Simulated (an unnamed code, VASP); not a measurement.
**Si5N: VASP beside the unnamed code**

```xyz
6
Lattice="0.0000 3.4925 3.4925 3.4925 0.0000 3.4925 3.4925 3.4925 0.0000" Properties=species:S:1:pos:R:3 pbc="T T T"
Si    2.6148    2.6148    4.3702
Si    4.3702    2.6148    2.6148
Si    2.6148    4.3702    2.6148
Si    4.3702    4.3702    4.3702
Si    1.7462    1.7462    1.7462
N     0.0000    0.0000    0.0000
```

Alike in both runs: functional PBE; k mesh 4 × 4 × 4; occupations gaussian, width 0.2 eV; no spin polarisation.

The unnamed code relaxed the structure, and its values are those at the end. VASP's run is a single point on that final structure, the one shown.

|  | VASP | unnamed code |
| --- | --- | --- |
| version | VASP 6.6.1 | unnamed code |
| potentials or method | VASP PAW PBE potentials, release 64 (Si, N) | scalar-relativistic, plane waves, PAW |
| plane-wave cutoff (eV) | 600 | 420 |
| valence electrons in the cell | 25 | 25 |

|  | VASP | unnamed code | unnamed code less VASP |
| --- | --- | --- | --- |
| gap on the k mesh at the Fermi level (eV) | none | none | - |
| pressure (GPa) | 0.1 | 0.1 | +0.08 |
| rms of the force components (eV/Å) | 0.007 | 0.007 | +0.0003 |

A gap of «none» marks a metal or a gap that the smearing closes.

The k mesh is coarse, so the values compare programs but aren't converged.

How long it took:

- unnamed code: 3.1 s of wall time on 1 thread of an AMD EPYC 9R45 (Zen 5), started by `dft run input.yaml --threads 1 --pin off --max-ram 2560MiB --backend cpu --events-out ev --progress --plain --runs-dir out`.

Each time is that of a single run on a host shared with other jobs, which can slow it. The unnamed code's time covers its whole relaxation, of 4 steps. The unnamed code was a development build.
